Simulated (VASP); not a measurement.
# Al3N (P6/mmm) in VASP: notebook

Runs on Al3N. Level: PBE. Tasks: relaxation of cell and atoms, single point.

Program: VASP 6.6.1. These are calculated values, not measurements. Logs are shortened: lines on timing, memory, paths and dates and some standing lists are left out, and cuts for length are marked.

## (1) The cell of the first run

It takes space group P6/mmm (No. 191, hexagonal). The conventional cell has a = 5.032 Å, b = 5.032 Å, c = 2.836 Å, α = 90.00°, β = 90.00°, γ = 120.00°. Al (site symmetry 6/mmm) has 2 N at 1.42 Å within 1.9 Å. Al (site symmetry -6m2) has 8 Al at 2.84 to 2.90 Å and 6 N at 3.23 Å within 3.7 Å. Within 1.9 Å of N (site symmetry 6/mmm) lie 2 Al at 1.42 Å.

The cell was generated, and may not be a known phase.

## (2) Relaxation of cell and atoms, PBE

Contents of INCAR:

```
PREC     = Accurate       # precision mode
ENCUT    = 600            # plane-wave cutoff, eV
EDIFF    = 1E-7           # SCF threshold, eV
ISMEAR   = 0              # smearing method
SIGMA    = 0.2            # smearing width, eV
LREAL    = False          # projectors in reciprocal space
LASPH    = True           # aspherical terms in the spheres
NELM     = 120            # most SCF steps
ALGO     = Normal         # electronic algorithm
ISIF     = 3              # what is computed and relaxed
LWAVE    = False          # write WAVECAR
LCHARG   = False          # write CHGCAR
GGA      = PE             # functional
IBRION   = 2              # ionic algorithm
NSW      = 36             # ionic steps
EDIFFG   = -0.08          # ionic threshold
GGA_COMPAT= False        
NELMIN   = 4
```

Contents of KPOINTS:

```
Automatic mesh
0
Gamma
  5 5 7
```

Contents of POSCAR:

```
Al3N
1.0
    5.0315483200      0.0000000000      0.0000000000
   -2.5157741600      4.3574486700      0.0000000000
    0.0000000000      0.0000000000      2.8358868900
Al N
3 1
Direct
    0.0000000000      0.0000000000      0.5000000000
    0.6666666700      0.3333333300      0.5000000000
    0.3333333300      0.6666666700      0.5000000000
    0.0000000000      0.0000000000      0.0000000000
```

Potentials or basis: VASP PAW PBE potentials, release 64 (Al, N).

Launch:

```console
$ cat potpaw_PBE.64/Al/POTCAR potpaw_PBE.64/N/POTCAR > POTCAR
$ mpirun -np 1 vasp_std > vasp.out
```

OUTCAR:

```text
PREC = Accurate
   ENCUT = 600
   EDIFF = 1E-7
   ISMEAR = 0
   LREAL = False
   LASPH = True
   NELM = 120
   ISIF = 3
   GGA = PE
   IBRION = 2
   NSW = 36
   EDIFFG = -0.08
   NELMIN = 4

 ion  position               nearest neighbor table
   1  0.000  0.000  0.500-   4 1.42   4 1.42   2 2.90   3 2.90   2 2.90   3 2.90   2 2.90   3 2.90

   2  0.667  0.333  0.500-   3 2.90   1 2.90   3 2.90   1 2.90   1 2.90   3 2.90
   3  0.333  0.667  0.500-   1 2.90   2 2.90   2 2.90   1 2.90   1 2.90   2 2.90
   4  0.000  0.000  0.000-   1 1.42   1 1.42

  LATTYP: Found a hexagonal cell.
 ALAT       =     5.0315483200
 C/A-ratio  =     0.5636211181

  Lattice vectors:

 A1 = (   5.0315483200,   0.0000000000,   0.0000000000)
 A2 = (  -2.5157741600,   4.3574486700,   0.0000000000)
 A3 = (   0.0000000000,   0.0000000000,   2.8358868900)

Analysis of symmetry for initial positions (statically):
=====================================================================
 Subroutine PRICEL returns:
 Original cell was already a primitive cell.

 Routine SETGRP: Setting up the symmetry group for a
 hexagonal supercell.

 Subroutine GETGRP returns: Found 24 space group operations
 (whereof 24 operations were pure point group operations)
 out of a pool of 24 trial point group operations.

The static configuration has the point symmetry D_6h.

Analysis of symmetry for dynamics (positions and initial velocities):
=====================================================================
 Subroutine PRICEL returns:
 Original cell was already a primitive cell.

 Routine SETGRP: Setting up the symmetry group for a
 hexagonal supercell.

 Subroutine GETGRP returns: Found 24 space group operations
 (whereof 24 operations were pure point group operations)
 out of a pool of 24 trial point group operations.

The dynamic configuration has the point symmetry D_6h.

 Subroutine INISYM returns: Found 24 space group operations
 (whereof 24 operations are pure point group operations),
 and found     1 'primitive' translations

----------------------------------------------------------------------------------------

                                     Primitive cell

  volume of cell :      62.1760

  direct lattice vectors                    reciprocal lattice vectors
     5.031548320  0.000000000  0.000000000     0.198745980  0.114746045  0.000000000
    -2.515774160  4.357448670  0.000000000     0.000000000  0.229492089  0.000000000
     0.000000000  0.000000000  2.835886890     0.000000000  0.000000000  0.352623373

  length of vectors
     5.031548320  5.031548324  2.835886890     0.229492090  0.229492089  0.352623373

  position of ions in fractional coordinates (direct lattice)
     0.000000000  0.000000000  0.500000000
     0.666666670  0.333333330  0.500000000
     0.333333330  0.666666670  0.500000000
     0.000000000  0.000000000  0.000000000

  ion indices of the primitive-cell ions
   primitive index   ion index
                 1           1
                 2           2
                 3           3
                 4           4

----------------------------------------------------------------------------------------

 KPOINTS: Automatic mesh

Automatic generation of k-mesh.
 Grid dimensions read from file:
 generate k-points for:    5    5    7

 Generating k-lattice:

  Cartesian coordinates                     Fractional coordinates (reciprocal lattice)
     0.039749196  0.022949209  0.000000000     0.200000000  0.000000000  0.000000000
     0.000000000  0.045898418  0.000000000     0.000000000  0.200000000  0.000000000
     0.000000000  0.000000000  0.050374768     0.000000000  0.000000000  0.142857143

  Length of vectors
     0.045898418  0.045898418  0.050374768

  Shift w.r.t. Gamma in fractional coordinates (k-lattice)
     0.000000000  0.000000000  0.000000000

 Subroutine IBZKPT returns following result:
 ===========================================

 Found     20 irreducible k-points:

 Following reciprocal coordinates:
            Coordinates               Weight
  0.000000  0.000000  0.000000      1.000000
  0.200000  0.000000  0.000000      6.000000
  0.400000 -0.000000  0.000000      6.000000
  0.200000  0.200000  0.000000      6.000000
  0.400000  0.200000  0.000000      6.000000
  0.000000  0.000000  0.142857      2.000000
[... 12 lines left out ...]
  0.200000  0.200000  0.428571     12.000000
  0.400000  0.200000  0.428571     12.000000
   k-points           NKPTS =     20   k-points in BZ     NKDIM =     20   number of bands    NBANDS=     11
   number of dos      NEDOS =    301   number of ions     NIONS =      4
   total plane-waves  NPLWV =  38400
   dimension x,y,z NGX =    40 NGY =   40 NGZ =   24
   dimension x,y,z NGXF=    80 NGYF=   80 NGZF=   48
   ions per type =               3   1
   NGX,Y,Z   is equivalent  to a cutoff of  13.22, 13.22, 14.07 a.u.
   NGXF,Y,Z  is equivalent  to a cutoff of  26.43, 26.43, 28.14 a.u.
 SYSTEM =  unknown system
   PREC   = accura    normal or accurate (medium, high low for compatibility)
   ISTART =      0    job   : 0-new  1-cont  2-samecut
   ICHARG =      2    charge: 1-file 2-atom 10-const
   ISPIN  =      1    spin polarized calculation?
   LNONCOLLINEAR =      F non collinear calculations
   LSORBIT =      F    spin-orbit coupling
   LASPH  =      T    aspherical Exc in radial PAW
   ENCUT  =  600.0 eV  44.10 Ry    6.64 a.u.  10.05 10.05  5.66*2*pi/ulx,y,z
   NELM   =    120;   NELMIN=  4; NELMDL= -5     # of ELM steps
   EDIFF  = 0.1E-06   stopping-criterion for ELM
   LREAL  =      F    real-space projection
   EDIFFG = -.8E-01   stopping-criterion for IOM
   NSW    =     36    number of steps for IOM
   IBRION =      2    ionic relax: 0-MD 1-quasi-New 2-CG
   NFREE  =      1    steps in history (QN), initial steepest desc. (CG)
   ISIF   =      3    stress and relaxation
   ISYM   =      2    0-nonsym 1-usesym 2-fastsym
   POTIM  = 0.5000    time-step for ionic-motion
   TEBEG  =    0.0;   TEEND  =   0.0 temperature during run
   PSTRESS=    0.0 pullay stress
   NELECT =      14.0000    total number of electrons
   NUPDOWN=      -1.0000    fix difference up-down
   EMIN   =  10.00;   EMAX   =-10.00  energy-range for DOS
   EFERMI =   0.00;   METHOD = LEGACY
   ISMEAR =     0;   SIGMA  =   0.20  broadening in eV -4-tet -1-fermi 0-gaus
   EFERMI_NEDOS =   21; number of points for ismear=-14 and -15
   IALGO  =     38    algorithm
   IMIX   =      4    mixing-type and parameters
     AMIX     =   0.40;   BMIX     =  1.00
     AMIX_MAG =   1.60;   BMIX_MAG =  1.00
  volume/ion in A,a.u.               =      15.54       104.90
  Fermi-wavevector in a.u.,A,eV,Ry     =   0.995963  1.882097 13.496196  0.991942
  Thomas-Fermi vector in A             =   2.128019
   LORBIT       =      0    0 simple, 1 ext, 2 COOP (PROOUT), +10 PAW based schemes
   GGA     = PE    functional components
   LHFCALC =     F    Hartree Fock is set to
   AEXX    =    0.0000 exact exchange contribution
   IVDW    =     0    specifies the selected vdW correction
   LEPSILON=     F    determine dielectric tensor
   LRPA    =     F    only Hartree local field effects (RPA)
 conjugate gradient relaxation of ions
 non-spin polarized calculation
 Gauss-broadening in eV      SIGMA  =   0.20
  energy-cutoff  :      600.00
  volume of cell :       62.18
 maximum number of plane-waves:      2093
   NGX = 21   NGY = 21   NGZ = 11

--------------------------------------- Ionic step        1  -------------------------------------------

 number of electron      14.0000000 magnetization

 Free energy of the ion-electron system (eV)
  ---------------------------------------------------
  ext. energy  EPLUGINS =         0.00000000
  ---------------------------------------------------
  free energy    TOTEN  =       -12.41589273 eV

  energy without entropy =      -12.37996549  energy(sigma->0) =      -12.39792911

------------------------ aborting loop because EDIFF is reached ----------------------------------------

  FORCE on cell =-STRESS in cart. coord.  units (eV):
  Direction    XX          YY          ZZ          XY          YZ          ZX
  --------------------------------------------------------------------------------------
  -------------------------------------------------------------------------------------
  Total        2.0668993      2.0668993     58.1647499     -0.0000000      0.0000000      0.0000000
  in kB       53.2607243     53.2607245   1498.8135641     -0.0000000      0.0000000      0.0000000
  external PRESSURE =     535.1116710 kB  Pullay stress =       0.0000000 kB
[... 23 lines left out ...]
  energy  without entropy=      -12.3799654923  energy(sigma->0) =      -12.39792911

--------------------------------------- Ionic step        2  -------------------------------------------

 number of electron      13.9999999 magnetization

 E-fermi :   1.5713     XC(G=0):  -7.6821

 val. band max:        1.5301024135   @ k =   0.4000  -0.0000   0.2857
 cond. band min:       1.5738497184   @ k =   0.0000   0.0000   0.2857
 fundamental gap:      0.0437473050
 Fermi energy:         1.5713238840

 k-point     1 :       0.0000    0.0000    0.0000
  band No.  band energies     occupation
      1     -10.3748      2.00000
      2      -5.3923      2.00000
      3      -0.7579      2.00000
      4       0.2928      2.00000
      5       0.2928      2.00000
      6       1.2392      1.98116
      7       1.2392      1.98116
      8       1.4082      1.75123
      9       2.1596      0.00003
     10       2.9034      0.00000
     11       2.9034      0.00000
[... 333 lines left out ...]
  FREE ENERGIE OF THE ION-ELECTRON SYSTEM (eV)
  ---------------------------------------------------
  free  energy   TOTEN  =       -17.4321842443 eV

  energy  without entropy=      -17.3887681371  energy(sigma->0) =      -17.41047619

[... ionic steps 4 to 8 ...]

--------------------------------------- Ionic step        9  -------------------------------------------

 number of electron      13.9999997 magnetization

------------------------ aborting loop because EDIFF is reached ----------------------------------------

  FORCE on cell =-STRESS in cart. coord.  units (eV):
  Direction    XX          YY          ZZ          XY          YZ          ZX
  --------------------------------------------------------------------------------------
  -------------------------------------------------------------------------------------
  Total        0.0635160      0.0635160      0.6246040      0.0000000      0.0000000     -0.0000000
  in kB        1.4323105      1.4323105     14.0850577      0.0000000      0.0000000     -0.0000000
  external PRESSURE =       5.6498929 kB  Pullay stress =       0.0000000 kB
[... 61 lines left out ...]
  energy  without entropy=      -17.6539924746  energy(sigma->0) =      -17.66827707

--------------------------------------- Ionic step       11  -------------------------------------------

 number of electron      13.9999998 magnetization

 Free energy of the ion-electron system (eV)
  ---------------------------------------------------
  ext. energy  EPLUGINS =         0.00000000
  ---------------------------------------------------
  free energy    TOTEN  =       -17.68329428 eV

  energy without entropy =      -17.65499662  energy(sigma->0) =      -17.66914545

 E-fermi :   5.0720     XC(G=0):  -9.3322

 val. band max:        5.0458352419   @ k =   0.2000   0.0000   0.2857
 cond. band min:       5.0925427767   @ k =   0.0000   0.0000   0.1429
 fundamental gap:      0.0467075348
 Fermi energy:         5.0719926071

 k-point     1 :       0.0000    0.0000    0.0000
  band No.  band energies     occupation
      1      -9.2774      2.00000
      2      -2.2622      2.00000
      3       0.8987      2.00000
      4       1.6465      2.00000
      5       1.6465      2.00000
      6       4.0227      2.00000
      7       4.0227      2.00000
      8       4.8687      1.84941
      9       7.5415      0.00000
     10       8.1412      0.00000
     11       8.1412      0.00000
[... 295 lines left out ...]
  FREE ENERGIE OF THE ION-ELECTRON SYSTEM (eV)
  ---------------------------------------------------
  free  energy   TOTEN  =       -17.6832942773 eV

  energy  without entropy=      -17.6549966215  energy(sigma->0) =      -17.66914545

 reached required accuracy - stopping structural energy minimisation
```

Run time: 2.1 min. Hardware: 1 thread of Intel Xeon (Emerald Rapids), shared host; peak memory 0.19 GiB.

What came out:

```yaml
Free_energy: -17.6833 eV
Relaxed_volume: 17.83 Å³/atom
Relaxed_cell: a = 4.808 Å, b = 4.808 Å, c = 3.561 Å, α = 90.00°, β = 90.00°, γ = 120.00°
Space_group_after_relaxing_to_0.1_Å: P6/mmm (No. 191)
Energy_gained_by_relaxing: 1316.9 meV/atom
Ionic_steps: 11
Pressure_after_relaxing: 0.0 GPa
Band_gap_on_the_k_mesh: zero (bands 7 and 8 overlap by 0.78 eV)
```

The path:
| step | energy change (eV) | largest force (eV/Å) | pressure (GPa) | volume (Å³) |
| --- | --- | --- | --- | --- |
| 1 | 0.0000 | 0.0000 | 53.51 | 62.18 |
| 2 | -1.2417 | 0.0000 | -13.99 | 111.13 |
| 3 | -5.0163 | 0.0000 | -7.15 | 81.85 |
| 4 | -5.0910 | 0.0000 | -5.51 | 80.25 |
| 5 | -5.1259 | 0.0000 | -2.80 | 78.09 |
| 6 | -5.1261 | 0.0000 | -3.24 | 78.41 |
| 7 | -5.2240 | 0.0000 | -1.85 | 74.86 |
| 8 | -5.2654 | 0.0000 | 0.22 | 71.52 |
| 9 | -5.2660 | 0.0000 | 0.56 | 71.05 |
| 10 | -5.2667 | 0.0000 | -0.35 | 71.48 |
| 11 | -5.2674 | 0.0000 | 0.02 | 71.30 |

Final structure:
```
CELL_PARAMETERS angstrom
4.80815 0.00000 0.00000
-2.40408 4.16398 0.00000
0.00000 0.00000 3.56129
ATOMIC_POSITIONS crystal
Al 0.00000 0.00000 0.50000
Al 0.66667 0.33333 0.50000
Al 0.33333 0.66667 0.50000
N 0.00000 0.00000 0.00000
```

Levels at points of the mesh, in eV from the Fermi level:
```
           k point  band 3  band 4  band 5  band 6  band 7  band 8  band 9  band 10  band 11
(0.00, 0.00, 0.00)   -4.17   -3.43   -3.43   -1.05   -1.05   -0.20    2.47     3.07     3.07
```

Caveat: semilocal functionals underestimate gaps, and a narrow one can read as zero; a cell axis changed by over 15 % at a fixed basis, so the end point is rough.

## (3) Single point, PBE

This run uses another cell than the first one, of 17.70 Å³/atom.

Contents of INCAR:

```
ALGO = Normal ; EDIFF = 1E-6
ENCUT = 600 ; GGA = PE
GGA_COMPAT = F ; ISIF = 2
ISMEAR = 0 ; LASPH = T
LCHARG = T ; LELF = T
LREAL = F ; LVHAR = T
LWAVE = F ; NBANDS = 15
NELM = 120 ; PREC = Accurate
SIGMA = 0.2
```

Contents of KPOINTS:

```
k-points
0
Gamma
  6 6 5
```

Contents of POSCAR:

```
Al3N
1.0
    4.8825534406      0.0000000035      0.0000000000
   -2.4412767233      4.2284153131      0.0000000000
    0.0000000000      0.0000000000      3.4286850016
Al N
3 1
Direct
    0.0000000000      0.0000000000      0.5000000000
    0.3333333333      0.6666666667      0.0000000000
    0.6666666667      0.3333333333      0.0000000000
    0.0000000000      0.0000000000      0.0000000000
```

Potentials or basis: VASP PAW PBE potentials, release 64 (Al, N).

Launch:

```console
$ cat potpaw_PBE.64/Al/POTCAR potpaw_PBE.64/N/POTCAR > POTCAR
$ mpirun -np 1 vasp_std > vasp.out
```

It took 22 s on 1 thread of Intel Xeon (Emerald Rapids), shared host; peak memory 0.2 GiB.

Results (log left out):

```
Free energy            : -17.7599 eV
Pressure               : 0.0 GPa
Band gap on the k mesh : zero (bands 7 and 8 overlap by 1.74 eV)
```

Stress tensor (GPa, compression positive):
```
 0.04  0.00  0.00
 0.00  0.04  0.00
 0.00  0.00 -0.07
```

Levels at points of the mesh, in eV from the Fermi level:
```csv
k point,band 3,band 4,band 5,band 6,band 7,band 8,band 9,band 10,band 11,band 12
"(0.00, 0.00, 0.00)",-5.11,-4.59,-4.59,-1.24,-1.24,-0.85,2.03,4.11,4.53,4.53
"(0.50, 0.00, 0.00)",-5.23,-5.06,-5.01,-1.16,0.06,0.90,4.18,4.26,4.74,5.38
```

Caveat: the k points lie up to 0.37 Å⁻¹ apart, too coarse for converged energies and pressures of a metal.

## (4) Relaxation of cell and atoms, PBE

This run uses another cell than the first one, of 14.74 Å³/atom.

Contents of INCAR:

```
PREC = Accurate
ENCUT = 600
EDIFF = 1E-7
ISMEAR = 0
SIGMA = 0.2
LREAL = F
LASPH = T
NELM = 120
ALGO = Normal
ISIF = 3
LWAVE = F
LCHARG = F
GGA = PE
IBRION = 2
NSW = 36
EDIFFG = -0.08
GGA_COMPAT = F
NELMIN = 4
```

Contents of KPOINTS:

```
Automatic mesh
0
Gamma
  6 6 5
```

Contents of POSCAR:

```
Al3N
1.0
    4.0107932500      0.0000000000      0.0000000000
   -2.0053966300      3.4734488500      0.0000000000
    0.0000000000      0.0000000000      4.2329757500
Al N
3 1
Direct
    0.0000000000      0.0000000000      0.5000000000
    0.3333333300      0.6666666700      0.0000000000
    0.6666666700      0.3333333300      0.0000000000
    0.0000000000      0.0000000000      0.0000000000
```

Launch:

```console
$ cat potpaw_PBE.64/Al/POTCAR potpaw_PBE.64/N/POTCAR > POTCAR
$ mpirun -np 1 vasp_std > vasp.out
```

It took 2.4 min on 1 thread of Intel Xeon 8481C, shared host; peak memory 0.19 GiB.

It converged, with:

| Property | Result |
| --- | --- |
| Free energy | -17.7425 eV |
| Relaxed volume | 17.58 Å³/atom |
| Relaxed cell | a = 4.866 Å, b = 4.866 Å, c = 3.430 Å, α = 90.00°, β = 90.00°, γ = 120.00° |
| Space group after relaxing (to 0.1 Å) | P6/mmm (No. 191) |
| Energy gained by relaxing | 520.4 meV/atom |
| Ionic steps | 11 |
| Pressure after relaxing | 0.0 GPa |
| Band gap on the k mesh | zero (bands 7 and 8 overlap by 1.70 eV) |

Stress tensor (GPa, compression positive):
```
-0.08  0.00  0.00
 0.00 -0.08  0.00
 0.00  0.00  0.03
```

The path:
```
step  energy change (eV)  largest force (eV/Å)  pressure (GPa)  volume (Å³)
   1              0.0000                0.0000           12.40        58.97
   2             -1.1568                0.0000           -4.15        68.78
   3             -1.2836                0.0000           -7.09        72.25
   4             -1.3433                0.0000          -10.48        79.15
   5             -1.7117                0.0000            5.38        73.33
   6             -2.0271                0.0000           -2.96        75.43
   7             -2.0273                0.0000           -2.69        75.35
   8             -2.0703                0.0000           -1.78        72.49
   9             -2.0766                0.0000           -1.24        71.08
  10             -2.0754                0.0000            1.36        69.53
  11             -2.0816                0.0000           -0.04        70.34
```

Final structure:
```cif
data_structure
_symmetry_space_group_name_H-M 'P 1'
_symmetry_Int_Tables_number 1
_cell_length_a 4.8661
_cell_length_b 4.8661
_cell_length_c 3.4300
_cell_angle_alpha 90.000
_cell_angle_beta 90.000
_cell_angle_gamma 120.000
_cell_volume 70.34
loop_
_atom_site_label
_atom_site_type_symbol
_atom_site_fract_x
_atom_site_fract_y
_atom_site_fract_z
_atom_site_occupancy
Al1 Al 0.00000 0.00000 0.50000 1
Al2 Al 0.33333 0.66667 0.00000 1
Al3 Al 0.66667 0.33333 0.00000 1
N1 N 0.00000 0.00000 0.00000 1
```

Levels at points of the mesh, in eV from the Fermi level:
```
           k point  band 4  band 5  band 6  band 7  band 8  band 9  band 10  band 11
(0.00, 0.00, 0.00)   -4.61   -4.61   -1.25   -1.25   -0.81    2.01     4.08     4.56
(0.50, 0.00, 0.00)   -5.09   -5.02   -1.14    0.07    0.92    4.18     4.22     4.77
```

Caveat: the volume moved by over 15 % at a fixed basis, so the end points are rough.

(Continued in part 2 of 2.)

The gap in the log of VASP goes by the Fermi energy; the results here count the filled bands.